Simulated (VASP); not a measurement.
# GePt (Pnma) in VASP: single point with PBE

Aim: the single point of GePt with PBE.

Everything below comes from runs of VASP 6.6.1. Logs are shortened: lines on timing, memory, paths and dates and some standing lists are left out, and cuts for length are marked.

### Step 1. The cell of the first run

The structure is orthorhombic, space group Pnma (No. 62). Conventional cell: a = 5.826 Å, b = 3.749 Å, c = 6.182 Å, α = 90.00°, β = 90.00°, γ = 90.00°. Within 3.3 Å of Ge (site symmetry m) lie 6 Pt at 2.51 to 2.70 Å and 2 Ge at 3.07 Å. Pt (site symmetry m) has 6 Ge at 2.51 to 2.70 Å and 4 Pt at 3.00 to 3.03 Å within 3.3 Å.

### Step 2. Single point, PBE

Input file INCAR:

```
SYSTEM = GePt
ALGO = Fast ; EDIFF = 1E-6
ENCUT = 520 ; GGA = PE
ISIF = 2 ; ISMEAR = 0
KPAR = 4 ; LASPH = .TRUE.
LCHARG = .TRUE. ; LREAL = .FALSE.
LVHAR = .TRUE. ; LWAVE = .FALSE.
NBANDS = 58 ; NELM = 100
PREC = Accurate ; SIGMA = 0.03
```

Input file KPOINTS:

```
k-points
0
G
  10 14 8
  0 0 0
```

Input file POSCAR:

```
GePt
1.0
    5.8257747573      0.0000000000      0.0000000000
    0.0000000000      3.7489623776      0.0000000000
    0.0000000000      0.0000000000      6.1820977189
Ge Pt
4 4
Direct
    0.1865102515      0.2500000000      0.5879966453
    0.3134897485      0.7500000000      0.0879966453
    0.6865102515      0.2500000000      0.9120033547
    0.8134897485      0.7500000000      0.4120033547
    0.9976804076      0.2500000000      0.1925617838
    0.5023195924      0.7500000000      0.6925617838
    0.4976804076      0.2500000000      0.3074382162
    0.0023195924      0.7500000000      0.8074382162
```

Potentials or basis: VASP PAW PBE potentials, release 64 (Ge_d, Pt).

Launch:

```
> cat potpaw_PBE.64/Ge_d/POTCAR potpaw_PBE.64/Pt/POTCAR > POTCAR
> mpirun -np 4 vasp_std > vasp.out
```

OUTCAR:

```text
SYSTEM = GePt
   EDIFF = 1E-6
   ENCUT = 520
   GGA = PE
   ISIF = 2
   ISMEAR = 0
   LASPH = .TRUE.
   LREAL = .FALSE.
   NELM = 100
   PREC = Accurate

 ion  position               nearest neighbor table
   1  0.187  0.250  0.588-   7 2.51   8 2.55   8 2.55   5 2.68   6 2.70   6 2.70
   2  0.313  0.750  0.088-   8 2.51   7 2.55   7 2.55   6 2.68   5 2.70   5 2.70
   3  0.687  0.250  0.912-   5 2.51   6 2.55   6 2.55   7 2.68   8 2.70   8 2.70
   4  0.813  0.750  0.412-   6 2.51   5 2.55   5 2.55   8 2.68   7 2.70   7 2.70
   5  0.998  0.250  0.193-   3 2.51   4 2.55   4 2.55   1 2.68   2 2.70   2 2.70   7 3.00   7 3.00
                             8 3.03   8 3.03
   6  0.502  0.750  0.693-   4 2.51   3 2.55   3 2.55   2 2.68   1 2.70   1 2.70   8 3.00   8 3.00
                             7 3.03   7 3.03
   7  0.498  0.250  0.307-   1 2.51   2 2.55   2 2.55   3 2.68   4 2.70   4 2.70   5 3.00   5 3.00
                             6 3.03   6 3.03
   8  0.002  0.750  0.807-   2 2.51   1 2.55   1 2.55   4 2.68   3 2.70   3 2.70   6 3.00   6 3.00
                             5 3.03   5 3.03

  LATTYP: Found a simple orthorhombic cell.
 ALAT       =     3.7489623776
 B/A-ratio  =     1.5539699177
 C/A-ratio  =     1.6490156732

  Lattice vectors:

 A1 = (   0.0000000000,  -3.7489623776,   0.0000000000)
 A2 = (   5.8257747573,   0.0000000000,   0.0000000000)
 A3 = (   0.0000000000,   0.0000000000,   6.1820977189)

Analysis of symmetry for initial positions (statically):
=====================================================================
 Subroutine PRICEL returns:
 Original cell was already a primitive cell.

 Routine SETGRP: Setting up the symmetry group for a
 simple orthorhombic supercell.

 Subroutine GETGRP returns: Found  8 space group operations
 (whereof  2 operations were pure point group operations)
 out of a pool of  8 trial point group operations.

The static configuration has the point symmetry S_2 .
 The point group associated with its full space group is D_2h.

Analysis of symmetry for dynamics (positions and initial velocities):
=====================================================================
 Subroutine PRICEL returns:
 Original cell was already a primitive cell.

 Routine SETGRP: Setting up the symmetry group for a
 simple orthorhombic supercell.

 Subroutine GETGRP returns: Found  8 space group operations
 (whereof  2 operations were pure point group operations)
 out of a pool of  8 trial point group operations.

The dynamic configuration has the point symmetry S_2 .
 The point group associated with its full space group is D_2h.

 Subroutine INISYM returns: Found  8 space group operations
 (whereof  2 operations are pure point group operations),
 and found     1 'primitive' translations

----------------------------------------------------------------------------------------

                                     Primitive cell

  volume of cell :     135.0208

  direct lattice vectors                    reciprocal lattice vectors
     5.825774757  0.000000000  0.000000000     0.171650989  0.000000000  0.000000000
     0.000000000  3.748962378  0.000000000     0.000000000  0.266740474  0.000000000
     0.000000000  0.000000000  6.182097719     0.000000000  0.000000000  0.161757391

  length of vectors
     5.825774757  3.748962378  6.182097719     0.171650989  0.266740474  0.161757391

  position of ions in fractional coordinates (direct lattice)
     0.186510252  0.250000000  0.587996645
     0.313489748  0.750000000  0.087996645
     0.686510252  0.250000000  0.912003355
     0.813489748  0.750000000  0.412003355
     0.997680408  0.250000000  0.192561784
     0.502319592  0.750000000  0.692561784
     0.497680408  0.250000000  0.307438216
     0.002319592  0.750000000  0.807438216

  ion indices of the primitive-cell ions
   primitive index   ion index
                 1           1
                 2           2
                 3           3
                 4           4
                 5           5
                 6           6
                 7           7
                 8           8

----------------------------------------------------------------------------------------

 KPOINTS: k-points

Automatic generation of k-mesh.
 Grid dimensions read from file:
 generate k-points for:   10   14    8

 Generating k-lattice:

  Cartesian coordinates                     Fractional coordinates (reciprocal lattice)
     0.017165099  0.000000000  0.000000000     0.100000000  0.000000000  0.000000000
     0.000000000  0.019052891  0.000000000     0.000000000  0.071428571  0.000000000
     0.000000000  0.000000000  0.020219674     0.000000000  0.000000000  0.125000000

  Length of vectors
     0.017165099  0.019052891  0.020219674

  Shift w.r.t. Gamma in fractional coordinates (k-lattice)
     0.000000000  0.000000000  0.000000000

 Subroutine IBZKPT returns following result:
 ===========================================

 Found    240 irreducible k-points:

 Following reciprocal coordinates:
            Coordinates               Weight
  0.000000  0.000000  0.000000      1.000000
  0.100000  0.000000  0.000000      2.000000
  0.200000  0.000000  0.000000      2.000000
  0.300000  0.000000  0.000000      2.000000
  0.400000  0.000000  0.000000      2.000000
  0.500000  0.000000  0.000000      1.000000
[... 16 lines left out ...]
  0.400000  0.214286  0.000000      4.000000
  0.500000  0.214286  0.000000      2.000000
 [... further k-points ...]
   k-points           NKPTS =    240   k-points in BZ     NKDIM =    240   number of bands    NBANDS=     58
   number of dos      NEDOS =    301   number of ions     NIONS =      8
   total plane-waves  NPLWV =  64512
   dimension x,y,z NGX =    48 NGY =   28 NGZ =   48
   dimension x,y,z NGXF=    96 NGYF=   56 NGZF=   96
   ions per type =               4   4
   NGX,Y,Z   is equivalent  to a cutoff of  13.70, 12.42, 12.91 a.u.
   NGXF,Y,Z  is equivalent  to a cutoff of  27.39, 24.83, 25.82 a.u.
 SYSTEM =  GePt
   PREC   = accura    normal or accurate (medium, high low for compatibility)
   ISTART =      0    job   : 0-new  1-cont  2-samecut
   ICHARG =      2    charge: 1-file 2-atom 10-const
   ISPIN  =      1    spin polarized calculation?
   LNONCOLLINEAR =      F non collinear calculations
   LSORBIT =      F    spin-orbit coupling
   LASPH  =      T    aspherical Exc in radial PAW
   ENCUT  =  520.0 eV  38.22 Ry    6.18 a.u.  10.83  6.97 11.49*2*pi/ulx,y,z
   NELM   =    100;   NELMIN=  2; NELMDL= -5     # of ELM steps
   EDIFF  = 0.1E-05   stopping-criterion for ELM
   LREAL  =      F    real-space projection
   EDIFFG = 0.1E-04   stopping-criterion for IOM
   NSW    =      0    number of steps for IOM
   IBRION =     -1    ionic relax: 0-MD 1-quasi-New 2-CG
   NFREE  =      0    steps in history (QN), initial steepest desc. (CG)
   ISIF   =      2    stress and relaxation
   ISYM   =      2    0-nonsym 1-usesym 2-fastsym
   POTIM  = 0.5000    time-step for ionic-motion
   TEBEG  =    0.0;   TEEND  =   0.0 temperature during run
   PSTRESS=    0.0 pullay stress
   NELECT =      96.0000    total number of electrons
   NUPDOWN=      -1.0000    fix difference up-down
   EMIN   =  10.00;   EMAX   =-10.00  energy-range for DOS
   EFERMI =   0.00;   METHOD = LEGACY
   ISMEAR =     0;   SIGMA  =   0.03  broadening in eV -4-tet -1-fermi 0-gaus
   EFERMI_NEDOS =   21; number of points for ismear=-14 and -15
   IALGO  =     68    algorithm
   IMIX   =      4    mixing-type and parameters
     AMIX     =   0.40;   BMIX     =  1.00
     AMIX_MAG =   1.60;   BMIX_MAG =  1.00
  volume/ion in A,a.u.               =      16.88       113.90
  Fermi-wavevector in a.u.,A,eV,Ry     =   1.461162  2.761196 29.048361  2.134994
  Thomas-Fermi vector in A             =   2.577526
   LORBIT       =      0    0 simple, 1 ext, 2 COOP (PROOUT), +10 PAW based schemes
   GGA     = PE    functional components
   LHFCALC =     F    Hartree Fock is set to
   AEXX    =    0.0000 exact exchange contribution
   IVDW    =     0    specifies the selected vdW correction
   LEPSILON=     F    determine dielectric tensor
   LRPA    =     F    only Hartree local field effects (RPA)
 non-spin polarized calculation
 RMM-DIIS sequential band-by-band and
 Gauss-broadening in eV      SIGMA  =   0.03
  energy-cutoff  :      520.00
  volume of cell :      135.02
 maximum number of plane-waves:      3676
 NGX is ok and might be reduce to    48

 number of electron      95.9999958 magnetization

 Free energy of the ion-electron system (eV)
  ---------------------------------------------------
  ext. energy  EPLUGINS =         0.00000000
  ---------------------------------------------------
  free energy    TOTEN  =       -46.17528482 eV

  energy without entropy =      -46.17411872  energy(sigma->0) =      -46.17470177

 E-fermi :   9.0955     XC(G=0): -12.2131

 val. band max:        9.0944565142   @ k =   0.0000   0.5000   0.2500
 cond. band min:       9.0988413946   @ k =   0.2000   0.2143   0.3750
 fundamental gap:      0.0043848805
 Fermi energy:         9.0954580166

 k-point     1 :       0.0000    0.0000    0.0000
  band No.  band energies     occupation
      1     -16.0259      2.00000
      2     -16.0191      2.00000
      3     -16.0186      2.00000
      4     -16.0160      2.00000
      5     -16.0057      2.00000
      6     -15.9957      2.00000
[... 50 lines left out ...]
     57      14.1644      0.00000
     58      15.1940      0.00000

 k-point     2 :       0.1000    0.0000    0.0000
  band No.  band energies     occupation
      1     -16.0256      2.00000
      2     -16.0189      2.00000
      3     -16.0187      2.00000
      4     -16.0159      2.00000
      5     -16.0056      2.00000
      6     -15.9960      2.00000
[... 50 lines left out ...]
     57      14.5975      0.00000
     58      14.9097      0.00000
[... 1279 lines left out ...]
     57      14.3232      0.00000
     58      14.7893      0.00000

 k-point    24 :       0.5000    0.2143    0.0000
  band No.  band energies     occupation
      1     -16.0223      2.00000
      2     -16.0223      2.00000
      3     -16.0100      2.00000
      4     -16.0100      2.00000
      5     -16.0030      2.00000
      6     -16.0030      2.00000
[... 50 lines left out ...]
     57      14.0615      0.00000
     58      14.0615      0.00000

 [... further k-points ...]

------------------------ aborting loop because EDIFF is reached ----------------------------------------

  FORCE on cell =-STRESS in cart. coord.  units (eV):
  Direction    XX          YY          ZZ          XY          YZ          ZX
  --------------------------------------------------------------------------------------
  -------------------------------------------------------------------------------------
  Total        0.0857405      0.0754381      0.0795760      0.0000000      0.0000000      0.0000000
  in kB        1.0174094      0.8951598      0.9442608      0.0000000      0.0000000      0.0000000
  external PRESSURE =       0.9522767 kB  Pullay stress =       0.0000000 kB

 VOLUME and BASIS-vectors are now :
 -----------------------------------------------------------------------------
  energy-cutoff  :      520.00
  volume of cell :      135.02
      direct lattice vectors                 reciprocal lattice vectors
     5.825774757  0.000000000  0.000000000     0.171650989  0.000000000  0.000000000
     0.000000000  3.748962378  0.000000000     0.000000000  0.266740474  0.000000000
     0.000000000  0.000000000  6.182097719     0.000000000  0.000000000  0.161757391

 POSITION                                       TOTAL-FORCE (eV/Angst)
 -----------------------------------------------------------------------------------
      1.08657      0.93724      3.63505        -0.001258      0.000000      0.002245
      1.82632      2.81172      0.54400         0.001258     -0.000000      0.002245
      3.99945      0.93724      5.63809        -0.001258     -0.000000     -0.002245
      4.73921      2.81172      2.54704         0.001258     -0.000000     -0.002245
      5.81226      0.93724      1.19044         0.004888      0.000000      0.000308
      2.92640      2.81172      4.28148        -0.004888     -0.000000      0.000308
      2.89937      0.93724      1.90061         0.004888     -0.000000     -0.000308
      0.01351      2.81172      4.99166        -0.004888     -0.000000     -0.000308
 -----------------------------------------------------------------------------------
    total drift:                                0.000000      0.000000      0.000000

  FREE ENERGIE OF THE ION-ELECTRON SYSTEM (eV)
  ---------------------------------------------------
  free  energy   TOTEN  =       -46.1752848159 eV

  energy  without entropy=      -46.1741187201  energy(sigma->0) =      -46.17470177
```

It took 10 min on 4 MPI ranks of Oxide Virtual Turin-like, shared host; peak memory 1.2 GiB.

Results:

```
Free energy            : -46.1753 eV
Pressure               : 0.1 GPa
Largest force          : 0.005 eV/Å
Band gap on the k mesh : zero (bands 48 and 49 overlap by 1.61 eV)
```

Forces in eV/Å, atoms in the order of the input:
```
Ge  -0.001  0.000  0.002
Ge   0.001  0.000  0.002
Ge  -0.001  0.000 -0.002
Ge   0.001  0.000 -0.002
Pt   0.005  0.000  0.000
Pt  -0.005  0.000  0.000
Pt   0.005  0.000  0.000
Pt  -0.005  0.000  0.000
```

Levels at points of the mesh, in eV from the Fermi level:
| k point | band 44 | band 45 | band 46 | band 47 | band 48 | band 49 | band 50 | band 51 | band 52 | band 53 |
| --- | --- | --- | --- | --- | --- | --- | --- | --- | --- | --- |
| (0.00, 0.00, 0.00) | -2.55 | -2.36 | -1.38 | -1.30 | -0.91 | 0.64 | 0.78 | 2.97 | 3.20 | 3.34 |
| (0.50, 0.00, 0.00) | -2.56 | -2.36 | -2.36 | -0.03 | -0.03 | 1.35 | 1.35 | 2.23 | 2.23 | 4.00 |
| (0.00, 0.50, 0.00) | -2.53 | -2.41 | -2.41 | -1.53 | -1.53 | -0.15 | -0.15 | 2.01 | 2.01 | 2.13 |
| (0.50, 0.50, 0.00) | -2.76 | -1.80 | -1.80 | -1.80 | -1.80 | 0.55 | 0.55 | 0.55 | 0.55 | 4.05 |
| (0.00, 0.00, 0.50) | -2.74 | -1.75 | -1.75 | -0.02 | -0.02 | 1.10 | 1.10 | 1.79 | 1.79 | 4.07 |
| (0.50, 0.00, 0.50) | -2.75 | -1.30 | -1.30 | 0.70 | 0.70 | 1.71 | 1.71 | 2.62 | 2.62 | 2.63 |
| (0.00, 0.50, 0.50) | -2.56 | -2.37 | -2.37 | -2.06 | -2.06 | 0.48 | 0.48 | 0.95 | 0.95 | 1.72 |
| (0.50, 0.50, 0.50) | -2.84 | -2.36 | -2.36 | -2.36 | -2.36 | 2.38 | 2.38 | 2.38 | 2.38 | 2.99 |

Caveat: spin-orbit coupling is left out, which moves the levels of the heavy elements.
